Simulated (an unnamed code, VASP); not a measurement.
## SnO2: VASP beside the unnamed code

```
Sn O
1.0
     1.61709    0.93363    4.80059
    -1.61709    0.93363    4.80059
     0.00000   -1.86726    4.80059
Sn O
1 2
Direct
  0.50000 0.50000 0.50000
  0.76283 0.76283 0.76283
  0.23717 0.23717 0.23717
```

Alike in both runs: task relaxation of cell and atoms; functional revPBE; k mesh 10 × 10 × 10; occupations fermi-dirac, width 0.05 eV; no spin polarisation.

|  | VASP | unnamed code |
| --- | --- | --- |
| version | VASP 6.6.1 | unnamed code |
| potentials or method | VASP PAW PBE potentials, release 64 (Sn_d, O) | unnamed-code PAW |
| plane-wave cutoff (eV) | 600 | 420 |
| valence electrons in the cell | 26 | 26 |

```tsv
	VASP	unnamed code	unnamed code less VASP
gap on the k mesh at the Fermi level, each at its own relaxed structure (eV)	2.22	2.42	+0.202
relaxed volume (Å³/atom)	16.65	18.42	+1.773
relaxed length of the cell vector where the two differ most in proportion (Å)	5.778	6.351	+0.5726
```

VASP's potentials were made for PBE, not for revPBE. One of these differences is far larger than is usual between the two programs; its cause wasn't traced.

Noted on the unnamed code's run: the volume moved by over 15 %; the plane-wave basis is chosen anew once the cell has moved, so the energies of steps on either side of that aren't comparable.

Cost of the runs:

- unnamed code: 90 s of wall time on 2 threads of an Arm Neoverse V2, started by `dft run input.yaml --threads 2 --pin off --max-ram 5632MiB --backend cpu --events-out ev --progress --plain --runs-dir out`.

Each time is that of a single run on a shared host, so it is rough. The unnamed code's time covers its whole relaxation, of 36 steps. The unnamed code was a development build.
